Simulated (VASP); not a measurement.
# AlCo (zincblende type) (F-43m) in VASP: further runs

The runs below take AlCo (zincblende type) through single point, relaxation of cell and atoms, with PBE.

Everything below comes from runs of VASP 6.6.1. Logs are shortened: lines on timing, memory, paths and dates and some standing lists are left out, and cuts for length are marked.

## 1. The cell of the first run

The structure is cubic, space group F-43m (No. 216). The conventional cell has a = 5.335 Å, b = 5.335 Å, c = 5.335 Å, α = 90.00°, β = 90.00°, γ = 90.00°. Within 3.1 Å of Co (site symmetry -43m) lie 4 Al at 2.31 Å. Within 3.1 Å of Al (site symmetry -43m) lie 4 Co at 2.31 Å.

## 2. Single point, PBE

Input file INCAR:

```
PREC = Accurate
ENCUT = 520
EDIFF = 1E-6
ISMEAR = -1
SIGMA = 0.1
LREAL = False
LASPH = True
NELM = 80
ALGO = Normal
ISIF = 2
LWAVE = False
LCHARG = True
GGA = PE
LELF = True
LVHAR = True
NBANDS = 13
```

Input file KPOINTS:

```
Automatic mesh
0
Gamma
  12 12 12
```

Input file POSCAR:

```
AlCo
1.0
    0.0000000000      2.6673642355      2.6673642355
    2.6673642355      0.0000000000      2.6673642355
    2.6673642355      2.6673642355      0.0000000000
Co Al
1 1
Direct
    0.0000000000      0.0000000000      0.0000000000
    0.2500000000      0.2500000000      0.2500000000
```

Potentials or basis: VASP PAW PBE potentials, release 64 (Co, Al).

On the command line:

```sh
cat potpaw_PBE.64/Co/POTCAR potpaw_PBE.64/Al/POTCAR > POTCAR
mpirun -np 1 vasp_std > vasp.out
```

OUTCAR:

```text
PREC = Accurate
   ENCUT = 520
   EDIFF = 1E-6
   ISMEAR = -1
   LREAL = False
   LASPH = True
   NELM = 80
   ISIF = 2
   GGA = PE

 ion  position               nearest neighbor table
   1  0.000  0.000  0.000-   2 2.31   2 2.31   2 2.31   2 2.31
   2  0.250  0.250  0.250-   1 2.31   1 2.31   1 2.31   1 2.31

  LATTYP: Found a face centered cubic cell.
 ALAT       =     5.3347284710

  Lattice vectors:

 A1 = (   0.0000000000,   2.6673642355,   2.6673642355)
 A2 = (   2.6673642355,   0.0000000000,   2.6673642355)
 A3 = (   2.6673642355,   2.6673642355,   0.0000000000)

Analysis of symmetry for initial positions (statically):
=====================================================================
 Subroutine PRICEL returns:
 Original cell was already a primitive cell.

 Routine SETGRP: Setting up the symmetry group for a
 face centered cubic supercell.

 Subroutine GETGRP returns: Found 24 space group operations
 (whereof 24 operations were pure point group operations)
 out of a pool of 48 trial point group operations.

The static configuration has the point symmetry T_d .

Analysis of symmetry for dynamics (positions and initial velocities):
=====================================================================
 Subroutine PRICEL returns:
 Original cell was already a primitive cell.

 Routine SETGRP: Setting up the symmetry group for a
 face centered cubic supercell.

 Subroutine GETGRP returns: Found 24 space group operations
 (whereof 24 operations were pure point group operations)
 out of a pool of 48 trial point group operations.

The dynamic configuration has the point symmetry T_d .

 Subroutine INISYM returns: Found 24 space group operations
 (whereof 24 operations are pure point group operations),
 and found     1 'primitive' translations

----------------------------------------------------------------------------------------

                                     Primitive cell

  volume of cell :      37.9557

  direct lattice vectors                    reciprocal lattice vectors
     0.000000000  2.667364236  2.667364236    -0.187450965  0.187450965  0.187450965
     2.667364236  0.000000000  2.667364236     0.187450965 -0.187450965  0.187450965
     2.667364236  2.667364236  0.000000000     0.187450965  0.187450965 -0.187450965

  length of vectors
     3.772222678  3.772222678  3.772222678     0.324674595  0.324674595  0.324674595

  position of ions in fractional coordinates (direct lattice)
     0.000000000  0.000000000  0.000000000
     0.250000000  0.250000000  0.250000000
[... 86 lines left out ...]
   TEBEG  =    0.0;   TEEND  =   0.0 temperature during run
   PSTRESS=    0.0 pullay stress
   NELECT =      12.0000    total number of electrons
   NUPDOWN=      -1.0000    fix difference up-down
   EMIN   =  10.00;   EMAX   =-10.00  energy-range for DOS
   EFERMI =   0.00;   METHOD = LEGACY
   ISMEAR =    -1;   SIGMA  =   0.10  broadening in eV -4-tet -1-fermi 0-gaus
   EFERMI_NEDOS =   21; number of points for ismear=-14 and -15
   IALGO  =     38    algorithm
   IMIX   =      4    mixing-type and parameters
     AMIX     =   0.40;   BMIX     =  1.00
     AMIX_MAG =   1.60;   BMIX_MAG =  1.00
  volume/ion in A,a.u.               =      18.98       128.07
  Fermi-wavevector in a.u.,A,eV,Ry     =   1.115260  2.107536 16.923003  1.243806
  Thomas-Fermi vector in A             =   2.251863
   LORBIT       =      0    0 simple, 1 ext, 2 COOP (PROOUT), +10 PAW based schemes
   GGA     = PE    functional components
   LHFCALC =     F    Hartree Fock is set to
   AEXX    =    0.0000 exact exchange contribution
   IVDW    =     0    specifies the selected vdW correction
   LEPSILON=     F    determine dielectric tensor
   LRPA    =     F    only Hartree local field effects (RPA)
 non-spin polarized calculation
  energy-cutoff  :      520.00
  volume of cell :       37.96
 maximum number of plane-waves:      1036
   NGX = 13   NGY = 13   NGZ = 13

 number of electron      12.0000000 magnetization

 Free energy of the ion-electron system (eV)
  ---------------------------------------------------
  ext. energy  EPLUGINS =         0.00000000
  ---------------------------------------------------
  free energy    TOTEN  =        -8.92579384 eV

  energy without entropy =       -8.84785694  energy(sigma->0) =       -8.88682539

 E-fermi :   4.4283     XC(G=0):  -9.7511

 val. band max:        4.4141553582   @ k =  -0.2500   0.5000   0.2500
 cond. band min:       4.4293448551   @ k =  -0.3333   0.5000   0.1667
 fundamental gap:      0.0151894970
 Fermi energy:         4.4283302465

 k-point     1 :       0.0000    0.0000    0.0000
  band No.  band energies     occupation
      1      -2.9816      2.00000
      2       3.2295      1.99999
      3       3.2295      1.99999
      4       3.2295      1.99999
      5       3.9695      1.97986
      6       3.9695      1.97986
      7      11.9964      0.00000
      8      11.9964      0.00000
      9      11.9964      0.00000
     10      12.6225      0.00000
     11      12.6225      0.00000
     12      12.6225      0.00000
     13      15.3016      0.00000
[... 354 lines left out ...]
  band No.  band energies     occupation
      1       0.0538      2.00000
      2       2.0577      2.00000
      3       3.2070      1.99999
      4       3.4820      1.99984
      5       4.0513      1.95493
      6       4.1006      1.92730
      7       4.4931      0.68697
      8       7.6506      0.00000
      9       9.0329      0.00000
     10      11.9842      0.00000
     11      14.4634      0.00000
     12      15.1673      0.00000
     13      17.8052      0.00000

 [... further k-points ...]

------------------------ aborting loop because EDIFF is reached ----------------------------------------

  FORCE on cell =-STRESS in cart. coord.  units (eV):
  Direction    XX          YY          ZZ          XY          YZ          ZX
  --------------------------------------------------------------------------------------
  -------------------------------------------------------------------------------------
  Total       -0.0165951     -0.0165951     -0.0165951      0.0000000     -0.0000000     -0.0000000
  in kB       -0.7005075     -0.7005075     -0.7005075      0.0000000     -0.0000000     -0.0000000
  external PRESSURE =      -0.7005075 kB  Pullay stress =       0.0000000 kB

 VOLUME and BASIS-vectors are now :
 -----------------------------------------------------------------------------
  energy-cutoff  :      520.00
  volume of cell :       37.96
      direct lattice vectors                 reciprocal lattice vectors
     0.000000000  2.667364236  2.667364236    -0.187450965  0.187450965  0.187450965
     2.667364236  0.000000000  2.667364236     0.187450965 -0.187450965  0.187450965
     2.667364236  2.667364236  0.000000000     0.187450965  0.187450965 -0.187450965

 POSITION                                       TOTAL-FORCE (eV/Angst)
 -----------------------------------------------------------------------------------
      0.00000      0.00000      0.00000         0.000000      0.000000      0.000000
      1.33368      1.33368      1.33368        -0.000000     -0.000000     -0.000000
 -----------------------------------------------------------------------------------
    total drift:                                0.000001      0.000001      0.000001

  FREE ENERGIE OF THE ION-ELECTRON SYSTEM (eV)
  ---------------------------------------------------
  free  energy   TOTEN  =        -8.9257938410 eV

  energy  without entropy=       -8.8478569443  energy(sigma->0) =       -8.88682539
```

OSZICAR:

```text
N       E                     dE             d eps       ncg     rms          rms(c)
DAV:   1     0.392796246989E+02    0.39280E+02   -0.48732E+03  1872   0.860E+02
DAV:   2    -0.778430860867E+01   -0.47064E+02   -0.43614E+02  1922   0.156E+02
DAV:   3    -0.948091341472E+01   -0.16966E+01   -0.16729E+01  2382   0.359E+01
DAV:   4    -0.951249637579E+01   -0.31583E-01   -0.31572E-01  2324   0.447E+00
DAV:   5    -0.951348731286E+01   -0.99094E-03   -0.99091E-03  2407   0.792E-01    0.824E+00
DAV:   6    -0.129401245272E+02   -0.34266E+01   -0.42941E+01  2242   0.730E+01    0.167E+01
DAV:   7    -0.892433175734E+01    0.40158E+01   -0.19989E+01  2252   0.513E+01    0.149E+00
DAV:   8    -0.892814144916E+01   -0.38097E-02   -0.20567E-01  2283   0.349E+00    0.105E+00
DAV:   9    -0.892631999851E+01    0.18215E-02   -0.23086E-02  2327   0.186E+00    0.244E-01
DAV:  10    -0.892578502150E+01    0.53498E-03   -0.33355E-03  2387   0.587E-01    0.378E-02
DAV:  11    -0.892579330338E+01   -0.82819E-05   -0.71728E-05  2140   0.611E-02    0.159E-02
DAV:  12    -0.892579384100E+01   -0.53762E-06   -0.54588E-06  2330   0.167E-02
   1 F= -.89257938E+01 E0= -.88868254E+01  d E =-.779369E-01
```

Wall time 40 s (1 thread of Intel Xeon 8259CL, shared host); peak memory 0.18 GiB.

Results:

```
Free energy            : -8.9258 eV
Pressure               : -0.1 GPa
Band gap on the k mesh : zero (bands 6 and 7 overlap by 0.07 eV)
```

Caveat: the run has no spin polarisation. Spin polarisation is off, so any magnetic state and its effect on volume and gap are missing.

## 3. Relaxation of cell and atoms, PBE, target pressure 0.03 GPa, at which the enthalpy is minimised

This run uses another cell than the first one, of 16.51 Å³/atom.

Input file INCAR:

```
PREC = Accurate
ENCUT = 600
EDIFF = 1E-7
ISMEAR = -1
SIGMA = 0.1
LREAL = F
LASPH = T
NELM = 60
ALGO = Normal
ISIF = 3
LWAVE = F
LCHARG = F
GGA = PE
IBRION = 2
NSW = 60
EDIFFG = -0.005
PSTRESS = 0.3
```

KPOINTS is that of step 2.

Input file POSCAR:

```
AlCo
1.0
    0.0000000000      2.5461110152      2.5461110152
    2.5461110152      0.0000000000      2.5461110152
    2.5461110152      2.5461110152      0.0000000000
Co Al
1 1
Direct
    0.0000000000      0.0000000000      0.0000000000
    0.2500000000      0.2500000000      0.2500000000
```

Potentials or basis: VASP PAW PBE potentials, release 64 (Co, Al).

On the command line:

```sh
cat potpaw_PBE.64/Co/POTCAR potpaw_PBE.64/Al/POTCAR > POTCAR
mpirun -np 1 vasp_std > vasp.out
```

It took 2.6 min on 1 thread of Intel Xeon 8259CL, shared host; peak memory 0.2 GiB.

Results (log left out):

```yaml
Free_energy: -8.9249 eV
Relaxed_volume: 18.97 Å³/atom
Relaxed_cell: a = 3.771 Å, b = 3.771 Å, c = 3.771 Å, α = 60.00°, β = 60.00°, γ = 60.00°
Space_group_after_relaxing_to_0.1_Å: F-43m (No. 216)
Energy_change_on_relaxing_the_run_minimises_the_enthalpy: -82.6 meV/atom
Ionic_steps: 5
Pressure_after_relaxing: 0.1 GPa
Band_gap_on_the_k_mesh: zero (bands 6 and 7 overlap by 0.07 eV)
```

Step by step:
| step | energy change (eV) | largest force (eV/Å) | pressure (GPa) | volume (Å³) |
| --- | --- | --- | --- | --- |
| 1 | 0.0000 | 0.0000 | 12.03 | 33.01 |
| 2 | -0.1563 | 0.0000 | -2.05 | 39.28 |
| 3 | -0.1651 | 0.0000 | 0.09 | 37.91 |
| 4 | -0.1651 | 0.0000 | -0.09 | 38.01 |
| 5 | -0.1651 | 0.0000 | 0.05 | 37.93 |

Final structure:
```
CELL_PARAMETERS angstrom
0.00000 2.66682 2.66682
2.66682 0.00000 2.66682
2.66682 2.66682 0.00000
ATOMIC_POSITIONS crystal
Co 0.00000 0.00000 0.00000
Al 0.25000 0.25000 0.25000
```

Levels at points of the mesh, in eV from the Fermi level:
| k point | band 3 | band 4 | band 5 | band 6 | band 7 | band 8 | band 9 | band 10 |
| --- | --- | --- | --- | --- | --- | --- | --- | --- |
| (0.00, 0.00, 0.00) | -1.20 | -1.20 | -0.46 | -0.46 | 7.57 | 7.57 | 7.57 | 8.20 |
| (0.50, 0.00, 0.00) | -1.07 | -1.07 | -0.32 | -0.32 | -0.07 | 5.28 | 5.28 | 8.58 |
| (0.50, 0.50, 0.00) | -0.78 | -0.49 | -0.49 | -0.18 | 0.22 | 2.32 | 2.32 | 5.98 |

Caveat: the cell is relaxed towards a set pressure, so the run minimises the enthalpy, not the energy; the run has no spin polarisation. Spin polarisation is off, so any magnetic state and its effect on volume and gap are missing.

## 4. Relaxation of cell and atoms, PBE, target pressure 0.03 GPa, at which the enthalpy is minimised

Input file INCAR:

```
SYSTEM = AlCo
PREC = Accurate ; ENCUT = 600
EDIFF = 1E-7 ; ISMEAR = -1
SIGMA = 0.1 ; LREAL = .False.
LASPH = .True. ; NELM = 80
ALGO = Normal ; ISIF = 3
LWAVE = .False. ; LCHARG = .False.
GGA = PE ; IBRION = 2
NSW = 32 ; EDIFFG = -0.005
PSTRESS = 0.3
```

Input file KPOINTS:

```
Automatic mesh
0
Gamma
  12 12 12
  0 0 0
```

Input file POSCAR:

```
AlCo
1.0
    0.0000000000      2.6673642355      2.6673642355
    2.6673642355      0.0000000000      2.6673642355
    2.6673642355      2.6673642355      0.0000000000
Co Al
1 1
Direct
    0.0000000000      0.0000000000      0.0000000000
    0.2500000000      0.2500000000      0.2500000000
```

On the command line:

```sh
cat potpaw_PBE.64/Co/POTCAR potpaw_PBE.64/Al/POTCAR > POTCAR
mpirun -np 1 vasp_std > vasp.out
```

It took 46 s on 1 thread of Intel Xeon 8259CL, shared host; peak memory 0.19 GiB.

The run converged. Its results:

| Quantity | Value |
| --- | --- |
| Free energy | -8.9258 eV |
| Pressure after relaxing | 0.0 GPa |
| Band gap on the k mesh | zero (bands 6 and 7 overlap by 0.07 eV) |

Final structure:
```
CELL_PARAMETERS angstrom
0.00000 2.66736 2.66736
2.66736 0.00000 2.66736
2.66736 2.66736 0.00000
ATOMIC_POSITIONS crystal
Co 0.00000 0.00000 0.00000
Al 0.25000 0.25000 0.25000
```

Levels at points of the mesh, in eV from the Fermi level:
| k point | band 2 | band 3 | band 4 | band 5 | band 6 | band 7 | band 8 | band 9 | band 10 |
| --- | --- | --- | --- | --- | --- | --- | --- | --- | --- |
| (0.00, 0.00, 0.00) | -1.20 | -1.20 | -1.20 | -0.46 | -0.46 | 7.57 | 7.57 | 7.57 | 8.19 |
| (0.50, 0.00, 0.00) | -2.66 | -1.07 | -1.07 | -0.32 | -0.32 | -0.07 | 5.28 | 5.28 | 8.57 |
| (0.50, 0.50, 0.00) | -2.74 | -0.78 | -0.49 | -0.49 | -0.18 | 0.22 | 2.32 | 2.32 | 5.98 |

Caveat: the relaxation stopped at its first step, so nothing moved; the cell is relaxed towards a set pressure, so the run minimises the enthalpy, not the energy; the run has no spin polarisation. Spin polarisation is off, so any magnetic state and its effect on volume and gap are missing.

## 5. Overview

| task | cell | cutoff (eV) | gap on the mesh (eV) | pressure (GPa) |
| --- | --- | --- | --- | --- |
| single point | a = 3.772 Å, angles 60.0°, 2 atoms | 520 | none | -0.1 |
| relaxation of cell and atoms | relaxed to 0.03 GPa from a = 3.601 Å, angles 60.0°, 2 atoms | 600 | none | 0.1 |
| relaxation of cell and atoms | relaxed to 0.03 GPa from a = 3.772 Å, angles 60.0°, 2 atoms | 600 | none | 0.0 |

Alike in all rows: level PBE; potentials or basis VASP PAW PBE potentials, release 64 (Co, Al); no spin polarisation; k mesh 12 × 12 × 12; smearing fermi-dirac 0.1 eV.

Caveats: the run has no spin polarisation; the cell is relaxed towards a set pressure, so the run minimises the enthalpy, not the energy (at least some runs); the relaxation stopped at its first step, so nothing moved (at least some runs).

Total energies depend on the potentials used, so only differences within one code and one set of settings carry meaning.
